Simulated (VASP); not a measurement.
Wanted: the native input for a VASP 6.6.1 run.

| Property | Result |
| --- | --- |
| Task | single point |
| Functional | BLYP |
| Potentials or basis | VASP PAW PBE potentials, release 64 (Be) |
| Cutoff | 520 eV |
| k mesh | 26 × 26 × 15 |
| Occupations | fermi-dirac, width 0.1 eV |
| Spin | no spin polarisation |
| Dipole correction | no |
| Further INCAR settings | ALGO = Normal; EDIFF = 1e-07; NBANDS = 9 |

The structure of Be lies in POSCAR:

```
Be
1.0
    2.3595586553      0.0000000000      0.0000000000
   -1.1797793277      2.0434377372      0.0000000000
    0.0000000000      0.0000000000      3.6842136523
Be
2
Direct
    0.3333333333      0.6666666667      0.2500000000
    0.6666666667      0.3333333333      0.7500000000
```

The input as run:

INCAR

```
SYSTEM = Be
  PREC = Accurate
  ENCUT = 520
  EDIFF = 1E-7
  ISMEAR = -1
  SIGMA = 0.1
  LREAL = .FALSE.
  LASPH = .TRUE.
  NELM = 60
  ALGO = Normal
  ISIF = 2
  LWAVE = .FALSE.
  LCHARG = .TRUE.
  GGA = B5
  ALDAX = 1.0
  AGGAX = 1.0
  AGGAC = 1.0
  ALDAC = 0.0
  LELF = .TRUE.
  LVHAR = .TRUE.
  NBANDS = 9
```

KPOINTS

```
regular mesh
0
G
  26 26 15
  0 0 0
```

Potentials or basis: VASP PAW PBE potentials, release 64 (Be).

Command:

```sh
$ cat potpaw_PBE.64/Be/POTCAR > POTCAR
$ mpirun -np 1 vasp_std > vasp.out
```

It gave:

```yaml
Pressure: -11.2 GPa
Band_gap_on_the_k_mesh: zero (bands 2 and 3 overlap by 1.61 eV)
```

Caveat: the cell stands under tension; the PAW data sets were made with another functional, which shifts forces and pressure a little.

It took 26 s on 1 thread of Intel Xeon 8481C (shared host), peak memory 0.19 GiB.
